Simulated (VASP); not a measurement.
# HfSn3S8 (P-3m1) in VASP: notebook, part 2 of 2

VASP 6.6.1. Earlier steps stand in the parts before.

## Step 3: Single point, PBE

Contents of INCAR:

```
SYSTEM = HfSn3S8
PREC     = Accurate       ! precision mode
ENCUT    = 520            ! plane-wave cutoff, eV
EDIFF    = 1E-7           ! SCF threshold, eV
ISMEAR   = 0              ! smearing method
SIGMA    = 0.1            ! smearing width, eV
LREAL    = .False.        ! projectors in reciprocal space
LASPH    = .True.         ! aspherical terms in the spheres
NELM     = 100            ! most SCF steps
ALGO     = Normal         ! electronic algorithm
ISIF     = 2              ! what is computed and relaxed
LWAVE    = .False.        ! write WAVECAR
LCHARG   = .False.        ! write CHGCAR
GGA      = PE             ! functional
NBANDS   = 62             ! bands
```

Contents of KPOINTS:

```
regular mesh
0
Gamma
  6 6 1
  0 0 0
```

Contents of POSCAR:

```
HfSn3S8
1.0
    3.6897011087      0.0000000289      0.0000000000
   -1.8448505793      3.1953748781      0.0000000000
    0.0000000000      0.0000000000     27.2738744000
Hf Sn S
1 3 8
Direct
    0.0000000000      0.0000000000      0.5000000000
    0.0000000000      0.0000000000      0.0000000000
    0.0000000000      0.0000000000      0.2515910000
    0.0000000000      0.0000000000      0.7484090000
    0.3333333333      0.6666666667      0.0543560000
    0.3333333333      0.6666666667      0.3059480000
    0.3333333333      0.6666666667      0.5524010000
    0.3333333333      0.6666666667      0.8027650000
    0.6666666667      0.3333333333      0.1972350000
    0.6666666667      0.3333333333      0.4475990000
    0.6666666667      0.3333333333      0.6940520000
    0.6666666667      0.3333333333      0.9456440000
```

Potentials or basis: VASP PAW PBE potentials, release 64 (Hf_pv, Sn_d, S).

Started as:

```console
$ cat potpaw_PBE.64/Hf_pv/POTCAR potpaw_PBE.64/Sn_d/POTCAR potpaw_PBE.64/S/POTCAR > POTCAR
$ mpirun -np 1 vasp_std > vasp.out
```

OUTCAR:

```text
SYSTEM = HfSn3S8
   PREC = Accurate
   ENCUT = 520
   EDIFF = 1E-7
   ISMEAR = 0
   LREAL = .False.
   LASPH = .True.
   NELM = 100
   ISIF = 2
   GGA = PE

 ion  position               nearest neighbor table
   1  0.000  0.000  0.500-   7 2.57  10 2.57   7 2.57  10 2.57  10 2.57   7 2.57
   2  0.000  0.000  0.000-   5 2.60  12 2.60   5 2.60  12 2.60  12 2.60   5 2.60
   3  0.000  0.000  0.252-   9 2.60   9 2.60   9 2.60   6 2.60   6 2.60   6 2.60
   4  0.000  0.000  0.748-   8 2.60   8 2.60   8 2.60  11 2.60  11 2.60  11 2.60
   5  0.333  0.667  0.054-   2 2.60   2 2.60   2 2.60
   6  0.333  0.667  0.306-   3 2.60   3 2.60   3 2.60
   7  0.333  0.667  0.552-   1 2.57   1 2.57   1 2.57
   8  0.333  0.667  0.803-   4 2.60   4 2.60   4 2.60
   9  0.667  0.333  0.197-   3 2.60   3 2.60   3 2.60
  10  0.667  0.333  0.448-   1 2.57   1 2.57   1 2.57
  11  0.667  0.333  0.694-   4 2.60   4 2.60   4 2.60
  12  0.667  0.333  0.946-   2 2.60   2 2.60   2 2.60

  LATTYP: Found a hexagonal cell.
 ALAT       =     3.6897011087
 C/A-ratio  =     7.3918926212

  Lattice vectors:

 A1 = (   3.6897011087,   0.0000000289,   0.0000000000)
 A2 = (  -1.8448505793,   3.1953748781,   0.0000000000)
 A3 = (   0.0000000000,   0.0000000000,  27.2738744000)

Analysis of symmetry for initial positions (statically):
=====================================================================
 Subroutine PRICEL returns:
 Original cell was already a primitive cell.

 Routine SETGRP: Setting up the symmetry group for a
 hexagonal supercell.

 Subroutine GETGRP returns: Found 12 space group operations
 (whereof 12 operations were pure point group operations)
 out of a pool of 24 trial point group operations.

The static configuration has the point symmetry D_3d.
[... 140 lines left out ...]
   GGA     = PE    functional components
   LHFCALC =     F    Hartree Fock is set to
   AEXX    =    0.0000 exact exchange contribution
   IVDW    =     0    specifies the selected vdW correction
   LEPSILON=     F    determine dielectric tensor
   LRPA    =     F    only Hartree local field effects (RPA)
 non-spin polarized calculation
 Gauss-broadening in eV      SIGMA  =   0.10
  energy-cutoff  :      520.00
  volume of cell :      321.56
 maximum number of plane-waves:      8714
 NGX is ok and might be reduce to    28

 number of electron     100.0000015 magnetization

 Free energy of the ion-electron system (eV)
  ---------------------------------------------------
  ext. energy  EPLUGINS =         0.00000000
  ---------------------------------------------------
  free energy    TOTEN  =       -62.56381892 eV

  energy without entropy =      -62.56381892  energy(sigma->0) =      -62.56381892

 E-fermi :   3.1451     XC(G=0):  -8.6035

 val. band max:        2.6718101929   @ k =   0.0000   0.0000   0.0000
 cond. band min:       3.9007916373   @ k =   0.5000   0.0000   0.0000
 fundamental gap:      1.2289814444
 Fermi energy:         3.1451259516

 k-point     1 :       0.0000    0.0000    0.0000
  band No.  band energies     occupation
      1     -28.0291      2.00000
      2     -27.9190      2.00000
      3     -27.9190      2.00000
      4     -18.3779      2.00000
      5     -18.3779      2.00000
      6     -18.3774      2.00000
[... 444 lines left out ...]
     61       8.7173      0.00000
     62       8.7173      0.00000

------------------------ aborting loop because EDIFF is reached ----------------------------------------

  FORCE on cell =-STRESS in cart. coord.  units (eV):
  Direction    XX          YY          ZZ          XY          YZ          ZX
  --------------------------------------------------------------------------------------
  -------------------------------------------------------------------------------------
  Total       -0.3296906     -0.3296906     -0.3256555     -0.0000000     -0.0000000      0.0000000
  in kB       -1.6426966     -1.6426966     -1.6225912     -0.0000000     -0.0000000      0.0000000
  external PRESSURE =      -1.6359948 kB  Pullay stress =       0.0000000 kB

 VOLUME and BASIS-vectors are now :
 -----------------------------------------------------------------------------
  energy-cutoff  :      520.00
  volume of cell :      321.56
      direct lattice vectors                 reciprocal lattice vectors
     3.689701109  0.000000029  0.000000000     0.271024662  0.156476164  0.000000000
    -1.844850579  3.195374878  0.000000000    -0.000000002  0.312952324  0.000000000
     0.000000000  0.000000000 27.273874400     0.000000000  0.000000000  0.036665124

 POSITION                                       TOTAL-FORCE (eV/Angst)
 -----------------------------------------------------------------------------------
      0.00000      0.00000     13.63694        -0.000000     -0.000000      0.000000
      0.00000      0.00000      0.00000        -0.000000     -0.000000      0.000000
      0.00000      0.00000      6.86186         0.000000      0.000000     -0.000391
      0.00000      0.00000     20.41201        -0.000000     -0.000000      0.000391
     -0.00000      2.13025      1.48250         0.000000     -0.000000     -0.012577
     -0.00000      2.13025      8.34439        -0.000000     -0.000000     -0.012088
     -0.00000      2.13025     15.06612         0.000000      0.000000     -0.075448
     -0.00000      2.13025     21.89451        -0.000000      0.000000     -0.012622
      1.84485      1.06512      5.37936         0.000000     -0.000000      0.012622
      1.84485      1.06512     12.20776        -0.000000     -0.000000      0.075448
      1.84485      1.06512     18.92949        -0.000000      0.000000      0.012088
      1.84485      1.06512     25.79138        -0.000000     -0.000000      0.012577
 -----------------------------------------------------------------------------------
    total drift:                               -0.000000      0.000000      0.000000

  FREE ENERGIE OF THE ION-ELECTRON SYSTEM (eV)
  ---------------------------------------------------
  free  energy   TOTEN  =       -62.5638189223 eV

  energy  without entropy=      -62.5638189223  energy(sigma->0) =      -62.56381892
```

OSZICAR:

```text
N       E                     dE             d eps       ncg     rms          rms(c)
DAV:   1     0.108603655493E+04    0.10860E+04   -0.43803E+04   868   0.176E+03
DAV:   2     0.139298779276E+03   -0.94674E+03   -0.91673E+03   900   0.480E+02
DAV:   3    -0.511429156270E+02   -0.19044E+03   -0.18303E+03  1028   0.190E+02
DAV:   4    -0.654814849248E+02   -0.14339E+02   -0.14132E+02  1048   0.542E+01
[... 12 lines left out ...]
DAV:  17    -0.625638271018E+02    0.15214E-06   -0.18402E-06   968   0.410E-03    0.321E-02
DAV:  18    -0.625638241806E+02    0.29212E-05   -0.79954E-07   976   0.547E-03    0.297E-02
DAV:  19    -0.625638184360E+02    0.57446E-05   -0.11878E-05  1040   0.196E-02    0.161E-02
DAV:  20    -0.625638188609E+02   -0.42493E-06   -0.73394E-06   930   0.691E-03    0.194E-02
DAV:  21    -0.625638189223E+02   -0.61355E-07   -0.50234E-07   896   0.231E-03
   1 F= -.62563819E+02 E0= -.62563819E+02  d E =-.584448E-12
```

stdout:

```text
POSCAR found type information on POSCAR HfSnS
 POSCAR found :  3 types and      12 ions
 scaLAPACK will be used
 LDA part: xc-table for (Slater+PW92), standard interpolation
 POSCAR, INCAR and KPOINTS ok, starting setup
 FFT: planning ... GRIDC
 FFT: planning ... GRID_SOFT
 FFT: planning ... GRID
 WAVECAR not read
 entering main loop
```

It took 5 min on 1 thread of Intel Xeon (Emerald Rapids), shared host; peak memory 0.48 GiB.

Results:

```
Free energy            : -62.5638 eV
Pressure               : -0.2 GPa
Largest force          : 0.075 eV/Å
Band gap on the k mesh : 1.23 eV (least direct gap 1.76 eV)
```

Forces in eV/Å, atoms in the order of the input:
```
Hf   0.000  0.000  0.000
Sn   0.000  0.000  0.000
Sn   0.000  0.000  0.000
Sn   0.000  0.000  0.000
S    0.000  0.000 -0.013
S    0.000  0.000 -0.012
S    0.000  0.000 -0.075
S    0.000  0.000 -0.013
S    0.000  0.000  0.013
S    0.000  0.000  0.075
S    0.000  0.000  0.012
S    0.000  0.000  0.013
```

Caveat: spin-orbit coupling is left out, which moves the levels of the heavy elements; this functional lacks dispersion, which binds layers or chains, so the pressure and a relaxed spacing across them are unreliable.

## Step 4: Single point, PBE

Contents of INCAR:

```
SYSTEM = HfSn3S8
PREC = Accurate ; ENCUT = 520
EDIFF = 1E-6 ; ISMEAR = 0
SIGMA = 0.02 ; LREAL = .False.
LASPH = .True. ; NELM = 80
ALGO = Normal ; ISIF = 2
LWAVE = .False. ; LCHARG = .True.
GGA = PE ; LELF = .True.
LVHAR = .True. ; NBANDS = 62
```

Contents of KPOINTS:

```
Automatic mesh
0
Gamma
  12 12 1
  0 0 0
```

POSCAR is that of step 3.

Potentials or basis: VASP PAW PBE potentials, release 64 (Hf_pv, Sn_d, S).

Started as:

```console
$ cat potpaw_PBE.64/Hf_pv/POTCAR potpaw_PBE.64/Sn_d/POTCAR potpaw_PBE.64/S/POTCAR > POTCAR
$ mpirun -np 1 vasp_std > vasp.out
```

OUTCAR:

```text
SYSTEM = HfSn3S8
   PREC = Accurate
   ENCUT = 520
   EDIFF = 1E-6
   ISMEAR = 0
   LREAL = .False.
   LASPH = .True.
   NELM = 80
   ISIF = 2
   GGA = PE

 ion  position               nearest neighbor table
   1  0.000  0.000  0.500-   7 2.57  10 2.57   7 2.57  10 2.57  10 2.57   7 2.57
   2  0.000  0.000  0.000-   5 2.60  12 2.60   5 2.60  12 2.60  12 2.60   5 2.60
   3  0.000  0.000  0.252-   9 2.60   9 2.60   9 2.60   6 2.60   6 2.60   6 2.60
   4  0.000  0.000  0.748-   8 2.60   8 2.60   8 2.60  11 2.60  11 2.60  11 2.60
   5  0.333  0.667  0.054-   2 2.60   2 2.60   2 2.60
   6  0.333  0.667  0.306-   3 2.60   3 2.60   3 2.60
   7  0.333  0.667  0.552-   1 2.57   1 2.57   1 2.57
   8  0.333  0.667  0.803-   4 2.60   4 2.60   4 2.60
   9  0.667  0.333  0.197-   3 2.60   3 2.60   3 2.60
  10  0.667  0.333  0.448-   1 2.57   1 2.57   1 2.57
  11  0.667  0.333  0.694-   4 2.60   4 2.60   4 2.60
  12  0.667  0.333  0.946-   2 2.60   2 2.60   2 2.60

  LATTYP: Found a hexagonal cell.
 ALAT       =     3.6897011087
 C/A-ratio  =     7.3918926212

  Lattice vectors:

 A1 = (   3.6897011087,   0.0000000289,   0.0000000000)
 A2 = (  -1.8448505793,   3.1953748781,   0.0000000000)
 A3 = (   0.0000000000,   0.0000000000,  27.2738744000)

Analysis of symmetry for initial positions (statically):
=====================================================================
 Subroutine PRICEL returns:
 Original cell was already a primitive cell.

 Routine SETGRP: Setting up the symmetry group for a
 hexagonal supercell.

 Subroutine GETGRP returns: Found 12 space group operations
 (whereof 12 operations were pure point group operations)
 out of a pool of 24 trial point group operations.

The static configuration has the point symmetry D_3d.

Analysis of symmetry for dynamics (positions and initial velocities):
=====================================================================
 Subroutine PRICEL returns:
 Original cell was already a primitive cell.

 Routine SETGRP: Setting up the symmetry group for a
 hexagonal supercell.

 Subroutine GETGRP returns: Found 12 space group operations
 (whereof 12 operations were pure point group operations)
 out of a pool of 24 trial point group operations.

The dynamic configuration has the point symmetry D_3d.

 Subroutine INISYM returns: Found 12 space group operations
 (whereof 12 operations are pure point group operations),
 and found     1 'primitive' translations

----------------------------------------------------------------------------------------

                                     Primitive cell

  volume of cell :     321.5584

  direct lattice vectors                    reciprocal lattice vectors
     3.689701109  0.000000029  0.000000000     0.271024662  0.156476164  0.000000000
    -1.844850579  3.195374878  0.000000000    -0.000000002  0.312952324  0.000000000
     0.000000000  0.000000000 27.273874400     0.000000000  0.000000000  0.036665124

  length of vectors
[... 63 lines left out ...]
  0.333333  0.000000  0.000000      6.000000
  0.416667  0.000000  0.000000      6.000000
[... 11 lines left out ...]
  0.333333  0.250000  0.000000     12.000000
  0.333333  0.333333  0.000000      2.000000
   k-points           NKPTS =     19   k-points in BZ     NKDIM =     19   number of bands    NBANDS=     62
   number of dos      NEDOS =    301   number of ions     NIONS =     12
   total plane-waves  NPLWV = 164640
   dimension x,y,z NGX =    28 NGY =   28 NGZ =  210
   dimension x,y,z NGXF=    56 NGYF=   56 NGZF=  420
   ions per type =               1   3   8
   NGX,Y,Z   is equivalent  to a cutoff of  12.62, 12.62, 12.80 a.u.
   NGXF,Y,Z  is equivalent  to a cutoff of  25.23, 25.23, 25.60 a.u.
 SYSTEM =  HfSn3S8
   PREC   = accura    normal or accurate (medium, high low for compatibility)
   ISTART =      0    job   : 0-new  1-cont  2-samecut
   ICHARG =      2    charge: 1-file 2-atom 10-const
   ISPIN  =      1    spin polarized calculation?
   LNONCOLLINEAR =      F non collinear calculations
   LSORBIT =      F    spin-orbit coupling
   LASPH  =      T    aspherical Exc in radial PAW
   ENCUT  =  520.0 eV  38.22 Ry    6.18 a.u.   6.86  6.86 50.71*2*pi/ulx,y,z
   NELM   =     80;   NELMIN=  2; NELMDL= -5     # of ELM steps
   EDIFF  = 0.1E-05   stopping-criterion for ELM
   LREAL  =      F    real-space projection
   EDIFFG = 0.1E-04   stopping-criterion for IOM
   NSW    =      0    number of steps for IOM
   IBRION =     -1    ionic relax: 0-MD 1-quasi-New 2-CG
   NFREE  =      0    steps in history (QN), initial steepest desc. (CG)
   ISIF   =      2    stress and relaxation
   ISYM   =      2    0-nonsym 1-usesym 2-fastsym
   POTIM  = 0.5000    time-step for ionic-motion
   TEBEG  =    0.0;   TEEND  =   0.0 temperature during run
   PSTRESS=    0.0 pullay stress
   NELECT =     100.0000    total number of electrons
   NUPDOWN=      -1.0000    fix difference up-down
   EMIN   =  10.00;   EMAX   =-10.00  energy-range for DOS
   EFERMI =   0.00;   METHOD = LEGACY
   ISMEAR =     0;   SIGMA  =   0.02  broadening in eV -4-tet -1-fermi 0-gaus
   EFERMI_NEDOS =   21; number of points for ismear=-14 and -15
   IALGO  =     38    algorithm
   IMIX   =      4    mixing-type and parameters
     AMIX     =   0.40;   BMIX     =  1.00
     AMIX_MAG =   1.60;   BMIX_MAG =  1.00
  volume/ion in A,a.u.               =      26.80       180.83
  Fermi-wavevector in a.u.,A,eV,Ry     =   1.109145  2.095980 16.737915  1.230202
  Thomas-Fermi vector in A             =   2.245681
   LORBIT       =      0    0 simple, 1 ext, 2 COOP (PROOUT), +10 PAW based schemes
   GGA     = PE    functional components
   LHFCALC =     F    Hartree Fock is set to
   AEXX    =    0.0000 exact exchange contribution
   IVDW    =     0    specifies the selected vdW correction
   LEPSILON=     F    determine dielectric tensor
   LRPA    =     F    only Hartree local field effects (RPA)
 non-spin polarized calculation
 Gauss-broadening in eV      SIGMA  =   0.02
  energy-cutoff  :      520.00
  volume of cell :      321.56
 maximum number of plane-waves:      8714
 NGX is ok and might be reduce to    28

 number of electron     100.0000015 magnetization

 Free energy of the ion-electron system (eV)
  ---------------------------------------------------
  ext. energy  EPLUGINS =         0.00000000
  ---------------------------------------------------
  free energy    TOTEN  =       -62.58942988 eV

  energy without entropy =      -62.58942988  energy(sigma->0) =      -62.58942988

 E-fermi :   2.8381     XC(G=0):  -8.6044

 val. band max:        2.6692025301   @ k =   0.0000   0.0000   0.0000
 cond. band min:       3.8991368558   @ k =   0.5000   0.0000   0.0000
 fundamental gap:      1.2299343257
 Fermi energy:         2.8381041237

 k-point     1 :       0.0000    0.0000    0.0000
  band No.  band energies     occupation
      1     -28.0188      2.00000
      2     -27.9111      2.00000
      3     -27.9111      2.00000
      4     -18.3777      2.00000
      5     -18.3777      2.00000
      6     -18.3771      2.00000
[... 1224 lines left out ...]
     61       8.7173      0.00000
     62       8.7174      0.00000

------------------------ aborting loop because EDIFF is reached ----------------------------------------

  FORCE on cell =-STRESS in cart. coord.  units (eV):
  Direction    XX          YY          ZZ          XY          YZ          ZX
  --------------------------------------------------------------------------------------
  -------------------------------------------------------------------------------------
  Total       -0.4492263     -0.4492263     -0.2496736     -0.0000000     -0.0000000      0.0000000
  in kB       -2.2382878     -2.2382878     -1.2440085     -0.0000000     -0.0000000      0.0000000
  external PRESSURE =      -1.9068614 kB  Pullay stress =       0.0000000 kB

 VOLUME and BASIS-vectors are now :
 -----------------------------------------------------------------------------
  energy-cutoff  :      520.00
  volume of cell :      321.56
      direct lattice vectors                 reciprocal lattice vectors
     3.689701109  0.000000029  0.000000000     0.271024662  0.156476164  0.000000000
    -1.844850579  3.195374878  0.000000000    -0.000000002  0.312952324  0.000000000
     0.000000000  0.000000000 27.273874400     0.000000000  0.000000000  0.036665124

 POSITION                                       TOTAL-FORCE (eV/Angst)
 -----------------------------------------------------------------------------------
      0.00000      0.00000     13.63694        -0.000000      0.000000     -0.000000
      0.00000      0.00000      0.00000        -0.000000      0.000000     -0.000000
      0.00000      0.00000      6.86186        -0.000000     -0.000000     -0.000337
      0.00000      0.00000     20.41201        -0.000000      0.000000      0.000337
     -0.00000      2.13025      1.48250         0.000000     -0.000000     -0.007351
     -0.00000      2.13025      8.34439        -0.000000      0.000000     -0.007129
     -0.00000      2.13025     15.06612        -0.000000     -0.000000     -0.067663
     -0.00000      2.13025     21.89451         0.000000     -0.000000     -0.007289
      1.84485      1.06512      5.37936         0.000000     -0.000000      0.007289
      1.84485      1.06512     12.20776         0.000000      0.000000      0.067663
      1.84485      1.06512     18.92949        -0.000000      0.000000      0.007129
      1.84485      1.06512     25.79138        -0.000000      0.000000      0.007351
 -----------------------------------------------------------------------------------
    total drift:                               -0.000000      0.000000      0.000000

  FREE ENERGIE OF THE ION-ELECTRON SYSTEM (eV)
  ---------------------------------------------------
  free  energy   TOTEN  =       -62.5894298772 eV

  energy  without entropy=      -62.5894298772  energy(sigma->0) =      -62.58942988
```

Run time: 11 min. Hardware: 1 thread of Intel Xeon (Emerald Rapids), shared host; peak memory 0.61 GiB.

What came out:

```
Free energy            : -62.5894 eV
Pressure               : -0.2 GPa
Largest force          : 0.068 eV/Å
Band gap on the k mesh : 1.23 eV (least direct gap 1.76 eV)
```

Forces on the atoms (eV/Å):
```
Hf   0.000  0.000  0.000
Sn   0.000  0.000  0.000
Sn   0.000  0.000  0.000
Sn   0.000  0.000  0.000
S    0.000  0.000 -0.007
S    0.000  0.000 -0.007
S    0.000  0.000 -0.068
S    0.000  0.000 -0.007
S    0.000  0.000  0.007
S    0.000  0.000  0.068
S    0.000  0.000  0.007
S    0.000  0.000  0.007
```

Stress tensor (GPa, compression positive):
```
-0.22  0.00  0.00
 0.00 -0.22  0.00
 0.00  0.00 -0.12
```

Caveat: spin-orbit coupling is left out, which moves the levels of the heavy elements; this functional lacks dispersion, which binds layers or chains, so the pressure and a relaxed spacing across them are unreliable.
